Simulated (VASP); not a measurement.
# Sb (Im-3m) in VASP: single point with r2SCAN

Aim: the single point of Sb with r2SCAN.

All numbers are computed with VASP 6.6.1; they aren't measurements. Logs are shortened: lines on timing, memory, paths and dates and some standing lists are left out, and cuts for length are marked.

## 1. The cell of the first run

The structure is cubic, space group Im-3m (No. 229). The conventional cell has a = 3.779 Å, b = 3.779 Å, c = 3.779 Å, α = 90.00°, β = 90.00°, γ = 90.00°. Sb (site symmetry m-3m) has 14 Sb at 3.27 to 3.78 Å within 4.3 Å.

## 2. Single point, r2SCAN

POSCAR reads:

```
Sb
1.0
   -1.8894630377      1.8894630377      1.8894630377
    1.8894630377     -1.8894630377      1.8894630377
    1.8894630377      1.8894630377     -1.8894630377
Sb
1
Direct
    0.0000000000      0.0000000000      0.0000000000
```

INCAR.step1 reads:

```
PREC     = Accurate       # precision mode
ENCUT    = 520            # plane-wave cutoff, eV
ISMEAR   = 0              # smearing method
SIGMA    = 0.1            # smearing width, eV
LREAL    = False          # projectors in reciprocal space
LASPH    = True           # aspherical terms in the spheres
NELM     = 80             # most SCF steps
NBANDS   = 8              # bands
GGA      = PE             # functional
ALGO     = Normal         # electronic algorithm
EDIFF    = 1E-4           # SCF threshold, eV
LWAVE    = True           # write WAVECAR
LCHARG   = False          # write CHGCAR
```

INCAR.step2 reads:

```
PREC     = Accurate       # precision mode
ENCUT    = 520            # plane-wave cutoff, eV
EDIFF    = 1E-6           # SCF threshold, eV
ISMEAR   = 0              # smearing method
SIGMA    = 0.1            # smearing width, eV
LREAL    = False          # projectors in reciprocal space
LASPH    = True           # aspherical terms in the spheres
NELM     = 80             # most SCF steps
ALGO     = Normal         # electronic algorithm
ISIF     = 2              # what is computed and relaxed
LWAVE    = False          # write WAVECAR
LCHARG   = True           # write CHGCAR
METAGGA  = R2SCAN         # meta-GGA
LMIXTAU  = True         
LELF     = True           # ELF
LVHAR    = True         
NBANDS   = 8              # bands
ISTART   = 1
```

KPOINTS reads:

```
regular mesh
0
Gamma
  16 16 16
```

Potentials or basis: VASP PAW PBE potentials, release 64 (Sb).

Started as:

```bash
$ cat potpaw_PBE.64/Sb/POTCAR > POTCAR
$ cp INCAR.step1 INCAR
$ mpirun -np 1 vasp_std > vasp.out
$ cp INCAR.step2 INCAR
$ mpirun -np 1 vasp_std > vasp.out
```

OUTCAR:

```text
PREC = Accurate
   ENCUT = 520
   EDIFF = 1E-6
   ISMEAR = 0
   LREAL = False
   LASPH = True
   NELM = 80
   ISIF = 2
   METAGGA = R2SCAN
   ISTART = 1

 ion  position               nearest neighbor table
   1  0.000  0.000  0.000-

  LATTYP: Found a body centered cubic cell.
 ALAT       =     3.7789260754

  Lattice vectors:

 A1 = (  -1.8894630377,   1.8894630377,   1.8894630377)
 A2 = (   1.8894630377,  -1.8894630377,   1.8894630377)
 A3 = (   1.8894630377,   1.8894630377,  -1.8894630377)

Analysis of symmetry for initial positions (statically):
=====================================================================
 Subroutine PRICEL returns:
 Original cell was already a primitive cell.

 Routine SETGRP: Setting up the symmetry group for a
 body centered cubic supercell.

 Subroutine GETGRP returns: Found 48 space group operations
 (whereof 48 operations were pure point group operations)
 out of a pool of 48 trial point group operations.

The static configuration has the point symmetry O_h .

Analysis of symmetry for dynamics (positions and initial velocities):
=====================================================================
 Subroutine PRICEL returns:
 Original cell was already a primitive cell.

 Routine SETGRP: Setting up the symmetry group for a
 body centered cubic supercell.

 Subroutine GETGRP returns: Found 48 space group operations
 (whereof 48 operations were pure point group operations)
 out of a pool of 48 trial point group operations.

The dynamic configuration has the point symmetry O_h .

 Subroutine INISYM returns: Found 48 space group operations
 (whereof 48 operations are pure point group operations),
 and found     1 'primitive' translations

----------------------------------------------------------------------------------------

                                     Primitive cell

  volume of cell :      26.9821

  direct lattice vectors                    reciprocal lattice vectors
    -1.889463038  1.889463038  1.889463038     0.000000000  0.264625447  0.264625447
     1.889463038 -1.889463038  1.889463038     0.264625447  0.000000000  0.264625447
     1.889463038  1.889463038 -1.889463038     0.264625447  0.264625447  0.000000000

  length of vectors
     3.272645980  3.272645980  3.272645980     0.374236895  0.374236895  0.374236895

  position of ions in fractional coordinates (direct lattice)
     0.000000000  0.000000000  0.000000000

  ion indices of the primitive-cell ions
   primitive index   ion index
                 1           1

----------------------------------------------------------------------------------------

 KPOINTS: regular mesh

Automatic generation of k-mesh.
 Grid dimensions read from file:
 generate k-points for:   16   16   16

 Generating k-lattice:

  Cartesian coordinates                     Fractional coordinates (reciprocal lattice)
     0.000000000  0.016539090  0.016539090     0.062500000  0.000000000  0.000000000
     0.016539090  0.000000000  0.016539090     0.000000000  0.062500000  0.000000000
     0.016539090  0.016539090  0.000000000     0.000000000  0.000000000  0.062500000

  Length of vectors
     0.023389806  0.023389806  0.023389806

  Shift w.r.t. Gamma in fractional coordinates (k-lattice)
     0.000000000  0.000000000  0.000000000

 Subroutine IBZKPT returns following result:
 ===========================================

 Found    145 irreducible k-points:

 Following reciprocal coordinates:
            Coordinates               Weight
  0.000000  0.000000  0.000000      1.000000
  0.062500  0.000000  0.000000     12.000000
  0.125000  0.000000  0.000000     12.000000
  0.187500  0.000000  0.000000     12.000000
  0.250000  0.000000  0.000000     12.000000
  0.312500  0.000000  0.000000     12.000000
[... 16 lines left out ...]
  0.187500  0.187500  0.000000     24.000000
  0.250000  0.187500 -0.000000     48.000000
 [... further k-points ...]
   k-points           NKPTS =    145   k-points in BZ     NKDIM =    145   number of bands    NBANDS=      8
   number of dos      NEDOS =    301   number of ions     NIONS =      1
   total plane-waves  NPLWV =  13824
   dimension x,y,z NGX =    24 NGY =   24 NGZ =   24
   dimension x,y,z NGXF=    48 NGYF=   48 NGZF=   48
   ions per type =               1
   NGX,Y,Z   is equivalent  to a cutoff of  12.19, 12.19, 12.19 a.u.
   NGXF,Y,Z  is equivalent  to a cutoff of  24.38, 24.38, 24.38 a.u.
 SYSTEM =  unknown system
   PREC   = accura    normal or accurate (medium, high low for compatibility)
   ISTART =      1    job   : 0-new  1-cont  2-samecut
   ICHARG =      0    charge: 1-file 2-atom 10-const
   ISPIN  =      1    spin polarized calculation?
   LNONCOLLINEAR =      F non collinear calculations
   LSORBIT =      F    spin-orbit coupling
   LASPH  =      T    aspherical Exc in radial PAW
   ENCUT  =  520.0 eV  38.22 Ry    6.18 a.u.   6.08  6.08  6.08*2*pi/ulx,y,z
   NELM   =     80;   NELMIN=  2; NELMDL=  0     # of ELM steps
   EDIFF  = 0.1E-05   stopping-criterion for ELM
   LREAL  =      F    real-space projection
   EDIFFG = 0.1E-04   stopping-criterion for IOM
   NSW    =      0    number of steps for IOM
   IBRION =     -1    ionic relax: 0-MD 1-quasi-New 2-CG
   NFREE  =      0    steps in history (QN), initial steepest desc. (CG)
   ISIF   =      2    stress and relaxation
   ISYM   =      2    0-nonsym 1-usesym 2-fastsym
   POTIM  = 0.5000    time-step for ionic-motion
   TEBEG  =    0.0;   TEEND  =   0.0 temperature during run
   PSTRESS=    0.0 pullay stress
   NELECT =       5.0000    total number of electrons
   NUPDOWN=      -1.0000    fix difference up-down
   EMIN   =  10.00;   EMAX   =-10.00  energy-range for DOS
   EFERMI =   0.00;   METHOD = LEGACY
   ISMEAR =     0;   SIGMA  =   0.10  broadening in eV -4-tet -1-fermi 0-gaus
   EFERMI_NEDOS =   21; number of points for ismear=-14 and -15
   IALGO  =     38    algorithm
   IMIX   =      4    mixing-type and parameters
     AMIX     =   0.40;   BMIX     =  1.00
     AMIX_MAG =   1.60;   BMIX_MAG =  1.00
  volume/ion in A,a.u.               =      26.98       182.08
  Fermi-wavevector in a.u.,A,eV,Ry     =   0.933340  1.763756 11.852349  0.871123
  Thomas-Fermi vector in A             =   2.060031
   LORBIT       =      0    0 simple, 1 ext, 2 COOP (PROOUT), +10 PAW based schemes
   METAGGA = R2SCAN    functional components
   LHFCALC =     F    Hartree Fock is set to
   AEXX    =    0.0000 exact exchange contribution
   IVDW    =     0    specifies the selected vdW correction
   LEPSILON=     F    determine dielectric tensor
   LRPA    =     F    only Hartree local field effects (RPA)
 non-spin polarized calculation
 Gauss-broadening in eV      SIGMA  =   0.10
  energy-cutoff  :      520.00
  volume of cell :       26.98
 maximum number of plane-waves:       736
   NGX = 13   NGY = 13   NGZ = 13

 number of electron       5.0000000 magnetization

 Free energy of the ion-electron system (eV)
  ---------------------------------------------------
  ext. energy  EPLUGINS =         0.00000000
  ---------------------------------------------------
  free energy    TOTEN  =       -25.34661910 eV

  energy without entropy =      -25.34292776  energy(sigma->0) =      -25.34477343

 E-fermi :   8.3008     XC(G=0): -10.7669

 val. band max:        8.2968117022   @ k =   0.3125   0.1875   0.1250
 cond. band min:       8.3149356110   @ k =   0.5000   0.5000   0.1875
 fundamental gap:      0.0181239088
 Fermi energy:         8.3008083538

 k-point     1 :       0.0000    0.0000    0.0000
  band No.  band energies     occupation
      1      -5.0837      2.00000
      2      14.1164      0.00000
      3      14.1164      0.00000
      4      14.1164      0.00000
      5      19.3070      0.00000
      6      19.3070      0.00000
      7      19.3070      0.00000
      8      21.0180      0.00000

 k-point     2 :       0.0625    0.0000    0.0000
  band No.  band energies     occupation
      1      -4.9973      2.00000
      2      13.4400      0.00000
      3      13.8143      0.00000
      4      14.0491      0.00000
      5      18.8130      0.00000
      6      18.9325      0.00000
      7      19.7053      0.00000
      8      20.4921      0.00000

 k-point     3 :       0.1250    0.0000    0.0000
  band No.  band energies     occupation
      1      -4.7387      2.00000
      2      11.8609      0.00000
      3      13.1144      0.00000
      4      13.8536      0.00000
      5      18.0255      0.00000
      6      18.0484      0.00000
      7      20.1941      0.00000
      8      20.6098      0.00000

 k-point     4 :       0.1875    0.0000    0.0000
  band No.  band energies     occupation
      1      -4.3102      2.00000
      2       9.9590      0.00000
      3      12.3068      0.00000
      4      13.5581      0.00000
      5      17.2132      0.00000
      6      17.3020      0.00000
      7      20.1579      0.00000
      8      20.9477      0.00000

 k-point     5 :       0.2500    0.0000    0.0000
  band No.  band energies     occupation
      1      -3.7171      2.00000
      2       8.0145      1.99995
      3      11.5474      0.00000
      4      13.2151      0.00000
      5      16.5339      0.00000
      6      16.6972      0.00000
      7      20.4280      0.00000
      8      21.4025      0.00000
[... 177 lines left out ...]
 k-point    22 :       0.4375    0.1250    0.0000
  band No.  band energies     occupation
      1      -0.6013      2.00000
      2       2.7654      2.00000
      3       8.5370      0.00084
      4      11.4354      0.00000
      5      16.0554      0.00000
      6      18.0198      0.00000
      7      21.7863      0.00000
      8      22.5507      0.00000

 k-point    23 :       0.1875    0.1875    0.0000
  band No.  band energies     occupation
      1      -2.8070      2.00000
      2       6.7746      2.00000
      3       8.9568      0.00000
      4      11.9312      0.00000
      5      17.0791      0.00000
      6      18.1480      0.00000
      7      20.8644      0.00000
      8      21.9680      0.00000

 k-point    24 :       0.2500    0.1875   -0.0000
  band No.  band energies     occupation
      1      -2.0198      2.00000
      2       5.4833      2.00000
      3       7.9989      1.99998
      4      11.5525      0.00000
      5      16.9729      0.00000
      6      18.4851      0.00000
      7      21.0009      0.00000
      8      23.0218      0.00000

 [... further k-points ...]

------------------------ aborting loop because EDIFF is reached ----------------------------------------

  FORCE on cell =-STRESS in cart. coord.  units (eV):
  Direction    XX          YY          ZZ          XY          YZ          ZX
  --------------------------------------------------------------------------------------
  -------------------------------------------------------------------------------------
  Total       -0.0136154     -0.0136154     -0.0136154      0.0000000      0.0000000      0.0000000
  in kB       -0.8084765     -0.8084765     -0.8084765      0.0000000      0.0000000      0.0000000
  external PRESSURE =      -0.8084765 kB  Pullay stress =       0.0000000 kB

 VOLUME and BASIS-vectors are now :
 -----------------------------------------------------------------------------
  energy-cutoff  :      520.00
  volume of cell :       26.98
      direct lattice vectors                 reciprocal lattice vectors
    -1.889463038  1.889463038  1.889463038     0.000000000  0.264625447  0.264625447
     1.889463038 -1.889463038  1.889463038     0.264625447  0.000000000  0.264625447
     1.889463038  1.889463038 -1.889463038     0.264625447  0.264625447  0.000000000

 POSITION                                       TOTAL-FORCE (eV/Angst)
 -----------------------------------------------------------------------------------
      0.00000      0.00000      0.00000        -0.000000      0.000000     -0.000000
 -----------------------------------------------------------------------------------
    total drift:                                0.000000     -0.000000     -0.000000

  FREE ENERGIE OF THE ION-ELECTRON SYSTEM (eV)
  ---------------------------------------------------
  free  energy   TOTEN  =       -25.3466191035 eV

  energy  without entropy=      -25.3429277629  energy(sigma->0) =      -25.34477343
```

Wall time 46 s (1 thread of Intel Xeon Platinum 8559C (Emerald Rapids), shared host); peak memory 0.16 GiB.

Results:

```yaml
Free_energy: -25.3466 eV
Pressure: -0.1 GPa
```

Levels at points of the mesh, in eV from the Fermi level:
```
           k point  band 1  band 2  band 3  band 4  band 5  band 6  band 7
(0.00, 0.00, 0.00)  -13.38    5.82    5.82    5.82   11.01   11.01   11.01
(0.50, 0.00, 0.00)   -9.10   -5.81    1.74    4.08    7.06    7.31   14.80
(0.50, 0.50, 0.50)   -5.57   -2.14   -2.14   -2.14    3.43    3.43   18.40
```

Caveat: the PAW data sets were made with another functional, which shifts forces and pressure a little; spin-orbit coupling is left out, which moves the levels of the heavy elements.
